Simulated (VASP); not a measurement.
# Co (Fm-3m) in VASP: notebook

Runs on Co. Level: PBE. Tasks: single point.

All numbers are computed with VASP 6.6.1; they aren't measurements. Logs are shortened: lines on timing, memory, paths and dates and some standing lists are left out, and cuts for length are marked.

## Step 1: The cell of the first run

Symmetry: Fm-3m, No. 225, cubic system. The conventional cell has a = 3.569 Å, b = 3.569 Å, c = 3.569 Å, α = 90.00°, β = 90.00°, γ = 90.00°. Within 3.3 Å of Co (site symmetry m-3m) lie 12 Co at 2.52 Å.

This isn't the form of Co at room conditions, which is hcp.

## Step 2: Single point, PBE, collinear spin, antiferromagnetic start

The input, INCAR:

```
SYSTEM = Co
PREC = Accurate
ENCUT = 520
EDIFF = 1E-6
ISMEAR = -1
SIGMA = 0.1
LREAL = .FALSE.
LASPH = .TRUE.
NELM = 150
ALGO = Normal
ISIF = 2
LWAVE = .FALSE.
LCHARG = .TRUE.
ISPIN = 2
MAGMOM = 3 -3
LORBIT = 11
LMAXMIX = 4
GGA = PE
LELF = .TRUE.
LVHAR = .TRUE.
ISYM = 0
NBANDS = 20
```

The input, KPOINTS:

```
Automatic mesh
0
G
  13 7 13
  0 0 0
```

The input, POSCAR:

```
Co
1.0
    0.0000000000      1.7844000000      1.7844000000
    3.5688000000      0.0000000000      3.5688000000
    1.7844000000      1.7844000000      0.0000000000
Co
2
Direct
    0.0000000000      0.0000000000      0.0000000000
    0.0000000000      0.5000000000      0.0000000000
```

Potentials or basis: VASP PAW PBE potentials, release 64 (Co).

Run with:

```bash
cat potpaw_PBE.64/Co/POTCAR > POTCAR
mpirun -np 1 vasp_std > vasp.out
```

OUTCAR:

```text
SYSTEM = Co
   PREC = Accurate
   ENCUT = 520
   EDIFF = 1E-6
   ISMEAR = -1
   LREAL = .FALSE.
   LASPH = .TRUE.
   NELM = 150
   ISIF = 2
   ISPIN = 2
   LORBIT = 11
   GGA = PE
   ISYM = 0

 ion  position               nearest neighbor table
   1  0.000  0.000  0.000-   2 2.52   2 2.52   2 2.52   2 2.52   2 2.52   2 2.52
   2  0.000  0.500  0.000-   1 2.52   1 2.52   1 2.52   1 2.52   1 2.52   1 2.52

IMPORTANT INFORMATION: All symmetrisations will be switched off!
NOSYMM: (Re-)initialisation of all symmetry stuff for point group C_1.

----------------------------------------------------------------------------------------

                                     Primitive cell

  volume of cell :      22.7267

  direct lattice vectors                    reciprocal lattice vectors
     0.000000000  1.784400000  1.784400000    -0.280206232  0.280206232  0.280206232
     3.568800000  0.000000000  3.568800000     0.140103116 -0.140103116  0.140103116
     1.784400000  1.784400000  0.000000000     0.280206232  0.280206232 -0.280206232

  length of vectors
     2.523522681  5.047045361  2.523522681     0.485331430  0.242665715  0.485331430

  position of ions in fractional coordinates (direct lattice)
     0.000000000  0.000000000  0.000000000
     0.000000000  0.500000000  0.000000000

  ion indices of the primitive-cell ions
   primitive index   ion index
                 1           1
                 2           2

----------------------------------------------------------------------------------------

 KPOINTS: Automatic mesh

Automatic generation of k-mesh.
 Grid dimensions read from file:
 generate k-points for:   13    7   13

 Generating k-lattice:

  Cartesian coordinates                     Fractional coordinates (reciprocal lattice)
    -0.021554326  0.021554326  0.021554326     0.076923077  0.000000000  0.000000000
     0.020014731 -0.020014731  0.020014731     0.000000000  0.142857143  0.000000000
     0.021554326  0.021554326 -0.021554326     0.000000000  0.000000000  0.076923077

  Length of vectors
     0.037333187  0.034666531  0.037333187

  Shift w.r.t. Gamma in fractional coordinates (k-lattice)
     0.000000000  0.000000000  0.000000000

 -----------------------------------------------------------------------------
|                                                                             |
|           W    W    AA    RRRRR   N    N  II  N    N   GGGG   !!!           |
|           W    W   A  A   R    R  NN   N  II  NN   N  G    G  !!!           |
|           W    W  A    A  R    R  N N  N  II  N N  N  G       !!!           |
|           W WW W  AAAAAA  RRRRR   N  N N  II  N  N N  G  GGG   !            |
|           WW  WW  A    A  R   R   N   NN  II  N   NN  G    G                |
|           W    W  A    A  R    R  N    N  II  N    N   GGGG   !!!           |
|                                                                             |
|     Your reciprocal lattice and k-lattice belong to different lattice       |
|     classes:                                                                |
|                                                                             |
|        The reciprocal lattice is rhombohedral (trigonal),                   |
|        whereas your k-lattice is base-centered monoclinic.                  |
|                                                                             |
|     Results are often still useful ...                                      |
|                                                                             |
 -----------------------------------------------------------------------------

 WARNING: IBZKPT: internal override: KBLOWUP is changed to .FALSE.
      ... skipping the blow-up phase ...

 Subroutine IBZKPT returns following result:
 ===========================================

 Found    592 irreducible k-points:

 Following reciprocal coordinates:
            Coordinates               Weight
  0.000000  0.000000  0.000000      1.000000
  0.076923  0.000000  0.000000      2.000000
  0.153846  0.000000  0.000000      2.000000
  0.230769  0.000000  0.000000      2.000000
  0.307692  0.000000  0.000000      2.000000
  0.384615  0.000000  0.000000      2.000000
[... 16 lines left out ...]
  0.153846  0.285714  0.000000      2.000000
  0.230769  0.285714  0.000000      2.000000
 [... further k-points ...]
   k-points           NKPTS =    592   k-points in BZ     NKDIM =    592   number of bands    NBANDS=     20
   number of dos      NEDOS =    301   number of ions     NIONS =      2
   total plane-waves  NPLWV =  16000
   dimension x,y,z NGX =    20 NGY =   40 NGZ =   20
   dimension x,y,z NGXF=    40 NGYF=   80 NGZF=   40
   ions per type =               2
   NGX,Y,Z   is equivalent  to a cutoff of  13.18, 13.18, 13.18 a.u.
   NGXF,Y,Z  is equivalent  to a cutoff of  26.35, 26.35, 26.35 a.u.
 SYSTEM =  Co
   PREC   = accura    normal or accurate (medium, high low for compatibility)
   ISTART =      0    job   : 0-new  1-cont  2-samecut
   ICHARG =      2    charge: 1-file 2-atom 10-const
   ISPIN  =      2    spin polarized calculation?
   LNONCOLLINEAR =      F non collinear calculations
   LSORBIT =      F    spin-orbit coupling
   LASPH  =      T    aspherical Exc in radial PAW
   ENCUT  =  520.0 eV  38.22 Ry    6.18 a.u.   4.69  9.38  4.69*2*pi/ulx,y,z
   NELM   =    150;   NELMIN=  2; NELMDL= -5     # of ELM steps
   EDIFF  = 0.1E-05   stopping-criterion for ELM
   LREAL  =      F    real-space projection
   EDIFFG = 0.1E-04   stopping-criterion for IOM
   NSW    =      0    number of steps for IOM
   IBRION =     -1    ionic relax: 0-MD 1-quasi-New 2-CG
   NFREE  =      0    steps in history (QN), initial steepest desc. (CG)
   ISIF   =      2    stress and relaxation
   ISYM   =      0    0-nonsym 1-usesym 2-fastsym
   POTIM  = 0.5000    time-step for ionic-motion
   TEBEG  =    0.0;   TEEND  =   0.0 temperature during run
   PSTRESS=    0.0 pullay stress
   NELECT =      18.0000    total number of electrons
   NUPDOWN=      -1.0000    fix difference up-down
   EMIN   =  10.00;   EMAX   =-10.00  energy-range for DOS
   EFERMI =   0.00;   METHOD = LEGACY
   ISMEAR =    -1;   SIGMA  =   0.10  broadening in eV -4-tet -1-fermi 0-gaus
   EFERMI_NEDOS =   21; number of points for ismear=-14 and -15
   IALGO  =     38    algorithm
   IMIX   =      4    mixing-type and parameters
     AMIX     =   0.40;   BMIX     =  1.00
     AMIX_MAG =   1.60;   BMIX_MAG =  1.00
  volume/ion in A,a.u.               =      11.36        76.68
  Fermi-wavevector in a.u.,A,eV,Ry     =   1.514677  2.862325 31.215130  2.294247
  Thomas-Fermi vector in A             =   2.624303
   LORBIT       =     11    0 simple, 1 ext, 2 COOP (PROOUT), +10 PAW based schemes
   GGA     = PE    functional components
   LHFCALC =     F    Hartree Fock is set to
   AEXX    =    0.0000 exact exchange contribution
   IVDW    =     0    specifies the selected vdW correction
   LEPSILON=     F    determine dielectric tensor
   LRPA    =     F    only Hartree local field effects (RPA)
 spin polarized calculation
  energy-cutoff  :      520.00
  volume of cell :       22.73
 maximum number of plane-waves:       633
   NGX =  9   NGY = 19   NGZ =  9

 number of electron      18.0000011 magnetization      -0.0009504

 number of electron      18.0000011 magnetization       0.0018706

 Free energy of the ion-electron system (eV)
  ---------------------------------------------------
  ext. energy  EPLUGINS =         0.00000000
  ---------------------------------------------------
  free energy    TOTEN  =       -13.64888721 eV

  energy without entropy =      -13.49451231  energy(sigma->0) =      -13.57169976

 E-fermi :   9.5496     XC(G=0): -13.1462

 val. band max:        9.5490095224   @ k =  -0.3846   0.1429   0.3846
 cond. band min:       9.5499534050   @ k =  -0.2308  -0.1429   0.4615
 fundamental gap:      0.0009438826
 Fermi energy:         9.5495793999

 spin component 1

 k-point     1 :       0.0000    0.0000    0.0000
  band No.  band energies     occupation
      1       0.9655      1.00000
      2       5.0942      1.00000
      3       7.3732      1.00000
      4       7.3732      1.00000
      5       7.7952      1.00000
      6       7.8933      1.00000
[... 12 lines left out ...]
     19      36.4364      0.00000
     20      36.4437      0.00000

 k-point     2 :       0.0769    0.0000    0.0000
  band No.  band energies     occupation
      1       1.1926      1.00000
      2       5.2179      1.00000
      3       7.2974      1.00000
      4       7.4618      1.00000
      5       7.7253      1.00000
      6       7.8393      1.00000
[... 498 lines left out ...]
 k-point    24 :       0.2308    0.2857    0.0000
  band No.  band energies     occupation
      1       2.8312      1.00000
      2       6.0156      1.00000
      3       6.7851      1.00000
      4       6.9774      1.00000
      5       7.6063      1.00000
      6       8.0377      1.00000
[... 12 lines left out ...]
     19      31.7075      0.00000
     20      33.7075      0.00000

 [... further k-points ...]

 spin component 2

 k-point     1 :       0.0000    0.0000    0.0000
  band No.  band energies     occupation
      1       0.9655      1.00000
      2       5.0949      1.00000
      3       7.3743      1.00000
      4       7.3743      1.00000
      5       7.7963      1.00000
      6       7.8943      1.00000
[... 12 lines left out ...]
     19      36.4367      0.00000
     20      36.4437      0.00000

 k-point     2 :       0.0769    0.0000    0.0000
  band No.  band energies     occupation
      1       1.1926      1.00000
      2       5.2186      1.00000
      3       7.2985      1.00000
      4       7.4629      1.00000
      5       7.7264      1.00000
      6       7.8404      1.00000
[... 498 lines left out ...]
 k-point    24 :       0.2308    0.2857    0.0000
  band No.  band energies     occupation
      1       2.8312      1.00000
      2       6.0164      1.00000
      3       6.7859      1.00000
      4       6.9785      1.00000
      5       7.6071      1.00000
      6       8.0390      1.00000
[... 12 lines left out ...]
     19      31.7075      0.00000
     20      33.7075      0.00000

 [... further k-points ...]

------------------------ aborting loop because EDIFF is reached ----------------------------------------

  FORCE on cell =-STRESS in cart. coord.  units (eV):
  Direction    XX          YY          ZZ          XY          YZ          ZX
  --------------------------------------------------------------------------------------
  -------------------------------------------------------------------------------------
  Total       -1.8611172     -1.8776065     -1.8611186     -0.1971985     -0.1972019      0.1925806
  in kB     -131.2041824   -132.3666341   -131.2042780    -13.9020106    -13.9022460     13.5764546
  external PRESSURE =    -131.5916982 kB  Pullay stress =       0.0000000 kB

 VOLUME and BASIS-vectors are now :
 -----------------------------------------------------------------------------
  energy-cutoff  :      520.00
  volume of cell :       22.73
      direct lattice vectors                 reciprocal lattice vectors
     0.000000000  1.784400000  1.784400000    -0.280206232  0.280206232  0.280206232
     3.568800000  0.000000000  3.568800000     0.140103116 -0.140103116  0.140103116
     1.784400000  1.784400000  0.000000000     0.280206232  0.280206232 -0.280206232

 POSITION                                       TOTAL-FORCE (eV/Angst)
 -----------------------------------------------------------------------------------
      0.00000      0.00000      0.00000         0.000000     -0.000000     -0.000000
      1.78440      0.00000      1.78440        -0.000000      0.000000      0.000000
 -----------------------------------------------------------------------------------
    total drift:                               -0.000001      0.000000     -0.000001

  FREE ENERGIE OF THE ION-ELECTRON SYSTEM (eV)
  ---------------------------------------------------
  free  energy   TOTEN  =       -13.6488872094 eV

  energy  without entropy=      -13.4945123128  energy(sigma->0) =      -13.57169976

 total charge

# of ion       s       p       d       tot
------------------------------------------
    1        0.468   0.481   7.236   8.185
    2        0.468   0.481   7.236   8.185
--------------------------------------------------
tot          0.936   0.963  14.472  16.370

 magnetization (x)

# of ion       s       p       d       tot
------------------------------------------
    1        0.000   0.008   1.109   1.116
    2       -0.000  -0.008  -1.106  -1.114
--------------------------------------------------
tot         -0.000  -0.000   0.002   0.002
```

It took 7.7 min on 1 thread of Intel Xeon Platinum 8488C (Sapphire Rapids), shared host; peak memory 0.46 GiB.

What came out:

| Item | Value |
| --- | --- |
| Free energy | -13.6489 eV |
| Pressure | -13.2 GPa |
| Band gap on the k mesh | zero (filled and empty bands overlap) |
| Net moment | 0.00 μB per cell |
| Site moments | Co +1.12, -1.11 μB |
| Valence electrons inside the program's atomic spheres | Co 8.19 |

Caveat: the cell stands under tension.

## Step 3: Single point, PBE

The input, INCAR:

```
SYSTEM = Co
PREC = Accurate
ENCUT = 520
EDIFF = 1E-7
ISMEAR = -1
SIGMA = 0.1
LREAL = .FALSE.
LASPH = .TRUE.
NELM = 80
ALGO = Normal
ISIF = 2
LWAVE = .FALSE.
LCHARG = .FALSE.
GGA = PE
NBANDS = 16
ISYM = 0
```

The input, KPOINTS:

```
regular mesh
0
G
  13 7 13
  0 0 0
```

POSCAR is that of step 2.

Potentials or basis: VASP PAW PBE potentials, release 64 (Co).

Run with:

```bash
cat potpaw_PBE.64/Co/POTCAR > POTCAR
mpirun -np 1 vasp_std > vasp.out
```

Run time: 4.1 min. Hardware: 1 thread of Intel Xeon 8259CL, shared host; peak memory 0.3 GiB.

Results (log left out):

| Item | Value |
| --- | --- |
| Free energy | -13.6160 eV |
| Pressure | -19.2 GPa |
| Band gap on the k mesh | zero (bands 9 and 10 overlap by 1.05 eV) |

Levels at points of the mesh, in eV from the Fermi level:
```csv
k point,band 5,band 6,band 7,band 8,band 9,band 10,band 11,band 12,band 13,band 14
"(0.00, 0.00, 0.00)",-1.65,-1.65,-1.65,-0.49,-0.49,0.01,0.30,0.30,6.44,21.38
```

Caveat: the cell stands under tension; the run has no spin polarisation.

(Continued in part 2 of 2.)
